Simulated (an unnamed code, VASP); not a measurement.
# Two plane-wave programs on CaO

File POSCAR:

```
CaO
1.0
    0.0000000000      2.3016481058      2.3016481058
    2.3016481058      0.0000000000      2.3016481058
    2.3016481058      2.3016481058      0.0000000000
Ca O
1 1
Direct
    0.0000000000      0.0000000000      0.0000000000
    0.5000000000      0.5000000000      0.5000000000
```

Contents of INCAR.step1:

```
SYSTEM = CaO
ALGO     = Normal         ! electronic algorithm
EDIFF    = 1E-5           ! SCF threshold, eV
ENCUT    = 1480           ! plane-wave cutoff, eV
GGA      = PE             ! functional
GGA_COMPAT= .False.      
ISMEAR   = 0              ! smearing method
LASPH    = .True.         ! aspherical terms in the spheres
LCHARG   = .False.        ! write CHGCAR
LREAL    = .False.        ! projectors in reciprocal space
LWAVE    = .True.         ! write WAVECAR
NBANDS   = 15             ! bands
NELM     = 120            ! most SCF steps
PREC     = Accurate       ! precision mode
SIGMA    = 0.01           ! smearing width, eV
```

The input INCAR.step2:

```
SYSTEM = CaO
ALGO     = Normal         ! electronic algorithm
EDIFF    = 1E-6           ! SCF threshold, eV
ENCUT    = 1480           ! plane-wave cutoff, eV
GGA_COMPAT= .False.      
ISIF     = 2              ! what is computed and relaxed
ISMEAR   = 0              ! smearing method
ISTART   = 1            
LASPH    = .True.         ! aspherical terms in the spheres
LCHARG   = .True.         ! write CHGCAR
LELF     = .True.         ! ELF
LMIXTAU  = .True.       
LREAL    = .False.        ! projectors in reciprocal space
LVHAR    = .True.       
LWAVE    = .False.        ! write WAVECAR
METAGGA  = R2SCAN         ! meta-GGA
NBANDS   = 15             ! bands
NELM     = 120            ! most SCF steps
PREC     = Accurate       ! precision mode
SIGMA    = 0.01           ! smearing width, eV
```

File KPOINTS:

```
k-points
0
Gamma
  10 10 10
  0 0 0
```

Input for the unnamed code:

```yaml
crystal:
  lattice:
    - [0.0, 2.3016481058, 2.3016481058]
    - [2.3016481058, 0.0, 2.3016481058]
    - [2.3016481058, 2.3016481058, 0.0]
  atoms:
    - { symbol: Ca, position: [0.0, 0.0, 0.0] }
    - { symbol: O, position: [0.5, 0.5, 0.5] }
kpoints:
  mp_grid: { grid: [10, 10, 10] }
  band_path:
    path:
      - [0.0, 0.0, 0.0]
      - [0.5, 0.0, 0.5]
      - [0.625, 0.25, 0.625]
      - [0.375, 0.375, 0.75]
      - [0.5, 0.5, 0.5]
      - [0.5, 0.25, 0.75]
      - [0.0, 0.5, 0.5]
    npoints: 1
hamiltonian:
  xc: r2scan
scf:
  occupations: { method: fixed }
  n_extra_bands: 4
output:
  forces: true
  stress: true
  eigenvalues: true
  write_density: true
  write_potential: true
  elf: true
  volumetric_format: npy
```

Change from the starting cell: hydrostatic strain -4.0%.

Alike in both runs: task single point; functional r2SCAN; k mesh 10 × 10 × 10; no spin polarisation.

|  | VASP | unnamed code |
| --- | --- | --- |
| version | VASP 6.6.1 | unnamed code |
| potentials or method | VASP PAW PBE potentials, release 64 (Ca_sv, O_h) | plane waves, PAW |
| plane-wave cutoff (eV) | 1480 | 500 |
| occupations | gaussian, width 0.01 eV | fixed |
| valence electrons in the cell | 16 | 16 |

The unnamed code gave:

```
gap on the k mesh at the Fermi level (eV) : 4.13
pressure (GPa)                            : 18.6
```

Q: Estimate VASP's values.

A: gap on the k mesh at the Fermi level (eV): 4.12; pressure (GPa): 20.5.

VASP's potentials were made for PBE, not for r2SCAN.

Cost of the runs:

|  | unnamed code | VASP |
| --- | --- | --- |
| wall time | 3.3 s | not given |
| run on | 4 threads | 1 core |
| processor | Intel Xeon at 2.5 GHz (Skylake/Cascade Lake) | Intel Xeon Platinum 8488C (Sapphire Rapids) |
| launch command | `dft run input.yaml --threads 4 --pin off --max-ram 4608MiB --backend cpu --events-out ev --progress --plain --runs-dir out` | `mpirun -np 1 vasp_std > vasp.out` |

Each time is that of a single run on a host shared with other jobs, which can slow it. A run may also have computed things that aren't shown. The unnamed code was a development build. These times show the scale of the cost.
